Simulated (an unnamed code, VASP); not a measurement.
**One calculation of B3N4, two programs**

```
N B
1.0
     5.01078    0.00000    0.00000
    -1.25270    3.37591    0.00000
     0.00000    0.00000   23.44094
N B
8 6
Cartesian
  0.0000 0.3041 4.0000
  2.5054 0.3041 4.0000
  1.2527 0.7690 6.1194
  3.7581 0.7690 6.1194
  0.0000 1.1702 8.2828
  2.5053 1.1702 8.2828
  3.1317 1.2656 12.3409
  3.1317 1.2656 13.4409
  1.2527 0.4619 4.7058
  3.7581 0.4619 4.7058
  0.0000 0.9095 6.7873
  2.5054 0.9095 6.7873
  1.2527 1.2656 8.9409
  3.7580 1.2656 8.9409
```

Alike in both runs: task single point; functional PBE; dispersion D3(BJ); k mesh 6 × 8 × 1; occupations gaussian, width 0.05 eV; no spin polarisation.

|  | VASP | unnamed code |
| --- | --- | --- |
| version | VASP 6.6.1 | unnamed code |
| potentials or method | VASP PAW PBE potentials, release 64 (N, B) | scalar-relativistic, plane waves, PAW |
| plane-wave cutoff (eV) | 520 | 420 |
| valence electrons in the cell | 58 | 58 |

|  | VASP | unnamed code | unnamed code less VASP |
| --- | --- | --- | --- |
| gap on the k mesh at the Fermi level (eV) | none | none | - |
| rms of the force components (eV/Å) | 1.169 | 1.072 | -0.0972 |
| work function, face that differs most (eV) | 8.50 | 8.50 | +0.001 |

A gap of «none» marks a metal or a gap that the smearing closes. The unnamed code's warnings: vacuum below fermi.

Noted on VASP's run: the standard files for N, O and F lose accuracy on very short bonds.

Run times:

|  | VASP | unnamed code |
| --- | --- | --- |
| wall time | not given | 172 s |
| run on | 1 core | 1 thread |
| processor | Intel Xeon 8259CL | Arm Neoverse N1 |
| launch command | `mpirun -np 1 vasp_std > vasp.out` | `dft run input.yaml --threads 1 --pin off --max-ram 3072MiB --backend cpu --events-out ev --progress --plain --runs-dir out` |

Each run was timed once on a host shared with other jobs, which can slow it. A time includes anything else that the run computed. The unnamed code was a development build. These times show the scale of the cost.
